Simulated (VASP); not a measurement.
Wanted: the native input for a VASP 6.6.1 run.

- Task: single point
- Functional: r2SCAN
- Dispersion: D4
- Potentials or basis: VASP PAW PBE potentials, release 64 (Ti_sv, Si)
- Cutoff: 550 eV
- k mesh: 4 × 5 × 5, shifted
- Occupations: methfessel-paxton, width 0.2 eV
- Spin: no spin polarisation
- Dipole correction: no
- Further INCAR settings: ALGO = Normal; EDIFF = 1e-06; NBANDS = 15

The system is TiSi.

```xyz
2
Lattice="3.7229 0.0000 0.0000 0.0000 1.8039 2.1578 0.0000 -1.8039 2.1578" Properties=species:S:1:pos:R:3 pbc="T T T"
Ti    0.0000    0.0000    0.2190
Si    1.8614    0.0000    2.3769
```

These files were run (other wordings do the same):

POSCAR

```
TiSi
1.0
    3.7228938652      0.0000000000      0.0000000000
    0.0000000000      1.8039198072      2.1578310996
    0.0000000000     -1.8039198072      2.1578310996
Ti Si
1 1
Direct
    0.0000000000      0.0507464082      0.0507464082
    0.5000000000      0.5507535918      0.5507535918
```

INCAR.step1

```
ALGO = Normal
EDIFF = 1E-5
ENCUT = 550
GGA = PE
GGA_COMPAT = F
ISMEAR = 1
LASPH = T
LCHARG = F
LREAL = F
LWAVE = T
NBANDS = 15
NELM = 120
PREC = Accurate
SIGMA = 0.2
```

INCAR.step2

```
ALGO = Normal
EDIFF = 1E-6
ENCUT = 550
GGA_COMPAT = F
ISIF = 2
ISMEAR = 1
ISTART = 1
IVDW = 13
LASPH = T
LCHARG = F
LMIXTAU = T
LREAL = F
LWAVE = F
METAGGA = R2SCAN
NBANDS = 15
NELM = 120
PREC = Accurate
SIGMA = 0.2
VDW_A1 = 0.51559235
VDW_A2 = 5.77342911
VDW_S6 = 1.0
VDW_S8 = 0.6018749
```

KPOINTS

```
Automatic mesh
0
Gamma
  4 5 5
  0.5 0 0
```

Potentials or basis: VASP PAW PBE potentials, release 64 (Ti_sv, Si).

Command:

```bash
$ cat potpaw_PBE.64/Ti_sv/POTCAR potpaw_PBE.64/Si/POTCAR > POTCAR
$ cp INCAR.step1 INCAR
$ mpirun -np 1 vasp_std > vasp.out
$ cp INCAR.step2 INCAR
$ mpirun -np 1 vasp_std > vasp.out
```

It gave:

```yaml
Pressure: 0.4 GPa
Band_gap_on_the_k_mesh: zero (bands 8 and 9 overlap by 0.91 eV)
Dispersion_energy_per_atom: -0.122 eV
```

Caveat: the k points lie up to 0.45 Å⁻¹ apart, too coarse for converged energies and pressures of a metal; the PAW data sets were made with another functional, which shifts forces and pressure a little.

It took 52 s on 1 thread of Intel Xeon 8481C (shared host), peak memory 0.15 GiB.
